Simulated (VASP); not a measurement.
# Rb (P6_3/mmc) in VASP: further runs, part 2 of 3

VASP 6.6.1. The steps go on from the part before.

## (3) Single point, PBE

INCAR reads:

```
SYSTEM = Rb
ALGO = Normal
EDIFF = 1E-6
ENCUT = 520
GGA = PE
ISIF = 2
ISMEAR = -1
LASPH = .TRUE.
LCHARG = .FALSE.
LREAL = .FALSE.
LWAVE = .FALSE.
NBANDS = 26
NELM = 100
PREC = Accurate
SIGMA = 0.05
```

KPOINTS reads:

```
k-points
0
G
  6 6 4
  0 0 0
```

POSCAR reads:

```
Rb
1.0
    5.1047240342      0.0000000000      0.0000000000
   -2.5523620171      4.4208206929      0.0000000000
    0.0000000000      0.0000000000     16.2203248457
Rb
4
Direct
    0.0000000000      0.0000000000      0.0000000000
    0.0000000000      0.0000000000      0.5000000000
    0.3333333333      0.6666666667      0.2500000000
    0.6666666667      0.3333333333      0.7500000000
```

Potentials or basis: VASP PAW PBE potentials, release 64 (Rb_sv).

The run is started by

```bash
cat potpaw_PBE.64/Rb_sv/POTCAR > POTCAR
mpirun -np 1 vasp_std > vasp.out
```

OUTCAR:

```text
SYSTEM = Rb
   EDIFF = 1E-6
   ENCUT = 520
   GGA = PE
   ISIF = 2
   ISMEAR = -1
   LASPH = .TRUE.
   LREAL = .FALSE.
   NELM = 100
   PREC = Accurate

 ion  position               nearest neighbor table
   1  0.000  0.000  0.000-   3 5.01   4 5.01   3 5.01   4 5.01   4 5.01   3 5.01
   2  0.000  0.000  0.500-   3 5.01   4 5.01   3 5.01   4 5.01   4 5.01   3 5.01
   3  0.333  0.667  0.250-   1 5.01   2 5.01   1 5.01   2 5.01   1 5.01   2 5.01
   4  0.667  0.333  0.750-   1 5.01   2 5.01   1 5.01   2 5.01   1 5.01   2 5.01

  LATTYP: Found a hexagonal cell.
 ALAT       =     5.1047240342
 C/A-ratio  =     3.1775125819

  Lattice vectors:

 A1 = (   5.1047240342,   0.0000000000,   0.0000000000)
 A2 = (  -2.5523620171,   4.4208206929,   0.0000000000)
 A3 = (   0.0000000000,   0.0000000000,  16.2203248457)

Analysis of symmetry for initial positions (statically):
=====================================================================
 Subroutine PRICEL returns:
 Original cell was already a primitive cell.

 Routine SETGRP: Setting up the symmetry group for a
 hexagonal supercell.

 Subroutine GETGRP returns: Found 24 space group operations
 (whereof 12 operations were pure point group operations)
 out of a pool of 24 trial point group operations.

The static configuration has the point symmetry D_3d.
 The point group associated with its full space group is D_6h.

Analysis of symmetry for dynamics (positions and initial velocities):
=====================================================================
 Subroutine PRICEL returns:
 Original cell was already a primitive cell.

 Routine SETGRP: Setting up the symmetry group for a
 hexagonal supercell.

 Subroutine GETGRP returns: Found 24 space group operations
 (whereof 12 operations were pure point group operations)
 out of a pool of 24 trial point group operations.

The dynamic configuration has the point symmetry D_3d.
 The point group associated with its full space group is D_6h.

 Subroutine INISYM returns: Found 24 space group operations
 (whereof 12 operations are pure point group operations),
 and found     1 'primitive' translations

----------------------------------------------------------------------------------------

                                     Primitive cell

  volume of cell :     366.0452

  direct lattice vectors                    reciprocal lattice vectors
     5.104724034  0.000000000  0.000000000     0.195896976  0.113101172  0.000000000
    -2.552362017  4.420820693  0.000000000     0.000000000  0.226202343  0.000000000
     0.000000000  0.000000000 16.220324846     0.000000000  0.000000000  0.061651046

  length of vectors
     5.104724034  5.104724034 16.220324846     0.226202343  0.226202343  0.061651046

  position of ions in fractional coordinates (direct lattice)
     0.000000000  0.000000000  0.000000000
     0.000000000  0.000000000  0.500000000
     0.333333333  0.666666667  0.250000000
     0.666666667  0.333333333  0.750000000

  ion indices of the primitive-cell ions
   primitive index   ion index
                 1           1
                 2           2
                 3           3
                 4           4

----------------------------------------------------------------------------------------

 KPOINTS: k-points

Automatic generation of k-mesh.
 Grid dimensions read from file:
 generate k-points for:    6    6    4

 Generating k-lattice:

  Cartesian coordinates                     Fractional coordinates (reciprocal lattice)
     0.032649496  0.018850195  0.000000000     0.166666667  0.000000000  0.000000000
     0.000000000  0.037700391  0.000000000     0.000000000  0.166666667  0.000000000
     0.000000000  0.000000000  0.015412762     0.000000000  0.000000000  0.250000000

  Length of vectors
     0.037700391  0.037700391  0.015412762

  Shift w.r.t. Gamma in fractional coordinates (k-lattice)
     0.000000000  0.000000000  0.000000000

 Subroutine IBZKPT returns following result:
 ===========================================

 Found     21 irreducible k-points:

 Following reciprocal coordinates:
            Coordinates               Weight
  0.000000  0.000000  0.000000      1.000000
  0.166667 -0.000000  0.000000      6.000000
  0.333333  0.000000  0.000000      6.000000
  0.500000  0.000000  0.000000      3.000000
  0.166667  0.166667  0.000000      6.000000
  0.333333  0.166667  0.000000     12.000000
[... 13 lines left out ...]
  0.333333  0.166667  0.500000     12.000000
  0.333333  0.333333  0.500000      2.000000
   k-points           NKPTS =     21   k-points in BZ     NKDIM =     21   number of bands    NBANDS=     26
   number of dos      NEDOS =    301   number of ions     NIONS =      4
   total plane-waves  NPLWV = 201600
   dimension x,y,z NGX =    40 NGY =   40 NGZ =  126
   dimension x,y,z NGXF=    80 NGYF=   80 NGZF=  252
   ions per type =               4
   NGX,Y,Z   is equivalent  to a cutoff of  13.03, 13.03, 12.91 a.u.
   NGXF,Y,Z  is equivalent  to a cutoff of  26.05, 26.05, 25.83 a.u.
 SYSTEM =  Rb
   PREC   = accura    normal or accurate (medium, high low for compatibility)
   ISTART =      0    job   : 0-new  1-cont  2-samecut
   ICHARG =      2    charge: 1-file 2-atom 10-const
   ISPIN  =      1    spin polarized calculation?
   LNONCOLLINEAR =      F non collinear calculations
   LSORBIT =      F    spin-orbit coupling
   LASPH  =      T    aspherical Exc in radial PAW
   ENCUT  =  520.0 eV  38.22 Ry    6.18 a.u.   9.49  9.49 30.16*2*pi/ulx,y,z
   NELM   =    100;   NELMIN=  2; NELMDL= -5     # of ELM steps
   EDIFF  = 0.1E-05   stopping-criterion for ELM
   LREAL  =      F    real-space projection
   EDIFFG = 0.1E-04   stopping-criterion for IOM
   NSW    =      0    number of steps for IOM
   IBRION =     -1    ionic relax: 0-MD 1-quasi-New 2-CG
   NFREE  =      0    steps in history (QN), initial steepest desc. (CG)
   ISIF   =      2    stress and relaxation
   ISYM   =      2    0-nonsym 1-usesym 2-fastsym
   POTIM  = 0.5000    time-step for ionic-motion
   TEBEG  =    0.0;   TEEND  =   0.0 temperature during run
   PSTRESS=    0.0 pullay stress
   NELECT =      36.0000    total number of electrons
   NUPDOWN=      -1.0000    fix difference up-down
   EMIN   =  10.00;   EMAX   =-10.00  energy-range for DOS
   EFERMI =   0.00;   METHOD = LEGACY
   ISMEAR =    -1;   SIGMA  =   0.05  broadening in eV -4-tet -1-fermi 0-gaus
   EFERMI_NEDOS =   21; number of points for ismear=-14 and -15
   IALGO  =     38    algorithm
   IMIX   =      4    mixing-type and parameters
     AMIX     =   0.40;   BMIX     =  1.00
     AMIX_MAG =   1.60;   BMIX_MAG =  1.00
  volume/ion in A,a.u.               =      91.51       617.55
  Fermi-wavevector in a.u.,A,eV,Ry     =   0.755668  1.428005  7.769381  0.571033
  Thomas-Fermi vector in A             =   1.853614
   LORBIT       =      0    0 simple, 1 ext, 2 COOP (PROOUT), +10 PAW based schemes
   GGA     = PE    functional components
[... 5 lines left out ...]
 non-spin polarized calculation
  energy-cutoff  :      520.00
  volume of cell :      366.05
 maximum number of plane-waves:      9925
 NGX is ok and might be reduce to    40

 number of electron      36.0000000 magnetization

 Free energy of the ion-electron system (eV)
  ---------------------------------------------------
  ext. energy  EPLUGINS =         0.00000000
  ---------------------------------------------------
  free energy    TOTEN  =        -3.74677853 eV

  energy without entropy =       -3.71572714  energy(sigma->0) =       -3.73125283

 E-fermi :  -0.0134     XC(G=0):  -5.4518

 val. band max:       -0.0331601779   @ k =   0.3333   0.0000   0.2500
 cond. band min:       0.0280302376   @ k =   0.3333   0.1667   0.2500
 fundamental gap:      0.0611904155
 Fermi energy:        -0.0133535915

 k-point     1 :       0.0000    0.0000    0.0000
  band No.  band energies     occupation
      1     -28.9007      2.00000
      2     -28.8991      2.00000
      3     -28.8980      2.00000
      4     -28.8964      2.00000
      5     -13.0417      2.00000
      6     -12.9939      2.00000
[... 18 lines left out ...]
     25       3.3585      0.00000
     26       3.4275      0.00000
[... 557 lines left out ...]
      4     -28.8956      2.00000
      5     -13.0164      2.00000
      6     -13.0164      2.00000
[... 18 lines left out ...]
     25       1.7037      0.00000
     26       1.7290      0.00000

------------------------ aborting loop because EDIFF is reached ----------------------------------------

  FORCE on cell =-STRESS in cart. coord.  units (eV):
  Direction    XX          YY          ZZ          XY          YZ          ZX
  --------------------------------------------------------------------------------------
  -------------------------------------------------------------------------------------
  Total        0.0130803      0.0130803      0.0106223      0.0000000     -0.0000000     -0.0000000
  in kB        0.0572524      0.0572524      0.0464936      0.0000000     -0.0000000     -0.0000000
  external PRESSURE =       0.0536661 kB  Pullay stress =       0.0000000 kB

 VOLUME and BASIS-vectors are now :
 -----------------------------------------------------------------------------
  energy-cutoff  :      520.00
  volume of cell :      366.05
      direct lattice vectors                 reciprocal lattice vectors
     5.104724034  0.000000000  0.000000000     0.195896976  0.113101172  0.000000000
    -2.552362017  4.420820693  0.000000000     0.000000000  0.226202343  0.000000000
     0.000000000  0.000000000 16.220324846     0.000000000  0.000000000  0.061651046

 POSITION                                       TOTAL-FORCE (eV/Angst)
 -----------------------------------------------------------------------------------
      0.00000      0.00000      0.00000         0.000000      0.000000      0.000000
      0.00000      0.00000      8.11016         0.000000      0.000000      0.000000
     -0.00000      2.94721      4.05508        -0.000000      0.000000     -0.000000
      2.55236      1.47361     12.16524         0.000000     -0.000000      0.000000
 -----------------------------------------------------------------------------------
    total drift:                                0.000000      0.000000      0.000000

  FREE ENERGIE OF THE ION-ELECTRON SYSTEM (eV)
  ---------------------------------------------------
  free  energy   TOTEN  =        -3.7467785272 eV

  energy  without entropy=       -3.7157271414  energy(sigma->0) =       -3.73125283
```

stdout:

```text
POSCAR found type information on POSCAR Rb
 POSCAR found :  1 types and       4 ions
 scaLAPACK will be used
 LDA part: xc-table for (Slater+PW92), standard interpolation
 POSCAR, INCAR and KPOINTS ok, starting setup
 FFT: planning ... GRIDC
 FFT: planning ... GRID_SOFT
 FFT: planning ... GRID
 WAVECAR not read
 entering main loop
```

Run time: 4.4 min. Hardware: 1 thread of AMD EPYC 7R43 (Zen 3), shared host; peak memory 0.49 GiB.

What came out:

- Free energy: -3.7468 eV
- Pressure: 0.0 GPa
- Band gap on the k mesh: zero (bands 18 and 19 overlap by 2.08 eV)

Levels at points of the mesh, in eV from the Fermi level:
```tsv
k point	band 14	band 15	band 16	band 17	band 18	band 19	band 20	band 21	band 22	band 23
(0.00, 0.00, 0.00)	-12.93	-12.93	-12.93	-1.95	-1.26	-1.26	0.22	0.75	2.41	2.42
(0.50, 0.00, 0.00)	-12.95	-12.95	-12.94	0.05	0.20	0.42	0.48	0.84	0.88	1.52
(0.00, 0.00, 0.50)	-12.93	-12.93	-12.93	-1.77	-1.77	-0.49	-0.49	1.49	1.49	3.27
(0.50, 0.00, 0.50)	-12.95	-12.95	-12.95	0.14	0.14	0.37	0.37	1.04	1.04	1.40
```

## (4) Relaxation of shape and atoms at fixed volume, PBE

This run uses another cell than the first one, of 36.60 Å³/atom.

INCAR reads:

```
SYSTEM = Rb
PREC     = Accurate       ! precision mode
ENCUT    = 600            ! plane-wave cutoff, eV
EDIFF    = 1E-6           ! SCF threshold, eV
ISMEAR   = -1             ! smearing method
SIGMA    = 0.05           ! smearing width, eV
LREAL    = .FALSE.        ! projectors in reciprocal space
LASPH    = .TRUE.         ! aspherical terms in the spheres
NELM     = 60             ! most SCF steps
ALGO     = Normal         ! electronic algorithm
ISIF     = 4              ! what is computed and relaxed
LWAVE    = .FALSE.        ! write WAVECAR
LCHARG   = .FALSE.        ! write CHGCAR
GGA      = PE             ! functional
IBRION   = 2              ! ionic algorithm
NSW      = 50             ! ionic steps
EDIFFG   = -0.005         ! ionic threshold
```

KPOINTS reads:

```
regular mesh
0
G
  6 6 4
  0 0 0
```

POSCAR reads:

```
Rb
1.0
    3.7611928268      0.0000000000      0.0000000000
   -1.8805964134      3.2572885365      0.0000000000
    0.0000000000      0.0000000000     11.9512375299
Rb
4
Direct
    0.0000000000      0.0000000000      0.0000000000
    0.0000000000      0.0000000000      0.5000000000
    0.3333333333      0.6666666667      0.2500000000
    0.6666666667      0.3333333333      0.7500000000
```

The run is started by

```bash
cat potpaw_PBE.64/Rb_sv/POTCAR > POTCAR
mpirun -np 1 vasp_std > vasp.out
```

Run time: 4.4 min. Hardware: 1 thread of AMD EPYC 7R43 (Zen 3), shared host; peak memory 0.27 GiB.

Results (log left out):

```
Free energy               : 0.4545 eV
Energy gained by relaxing : 3.8 meV/atom
Ionic steps               : 4
Pressure after relaxing   : 11.1 GPa
Band gap on the k mesh    : zero (bands 18 and 19 overlap by 2.23 eV)
```

The path:
| step | energy change (eV) | largest force (eV/Å) | pressure (GPa) | volume (Å³) |
| --- | --- | --- | --- | --- |
| 1 | 0.0000 | 0.0000 | 11.13 | 146.42 |
| 2 | -0.0053 | 0.0000 | 11.13 | 146.42 |
| 3 | -0.0145 | 0.0000 | 11.11 | 146.42 |
| 4 | -0.0151 | 0.0000 | 11.11 | 146.42 |

Final structure:
```
Rb
1.0
     3.69727    0.00000    0.00000
    -1.84863    3.20193    0.00000
     0.00000    0.00000   12.36809
Rb
4
Cartesian
  0.0000 0.0000 0.0000
  0.0000 0.0000 6.1840
  0.0000 2.1346 3.0920
  1.8486 1.0673 9.2761
```

Levels at points of the mesh, in eV from the Fermi level:
```
           k point  band 15  band 16  band 17  band 18  band 19  band 20  band 21  band 22
(0.00, 0.00, 0.00)   -12.69   -12.69    -3.07    -1.57    -1.56    -0.38     2.33     2.46
(0.50, 0.00, 0.00)   -12.92   -12.87    -0.59    -0.48     0.11     0.35     1.12     1.19
(0.00, 0.00, 0.50)   -12.71   -12.71    -2.62    -2.62    -0.64    -0.64     2.20     2.20
(0.50, 0.00, 0.50)   -12.92   -12.92    -0.29    -0.29    -0.10    -0.10     0.89     0.89
```

(Part 2 of 3 ends here.)

The gap in the log of VASP goes by the Fermi energy; the results here count the filled bands.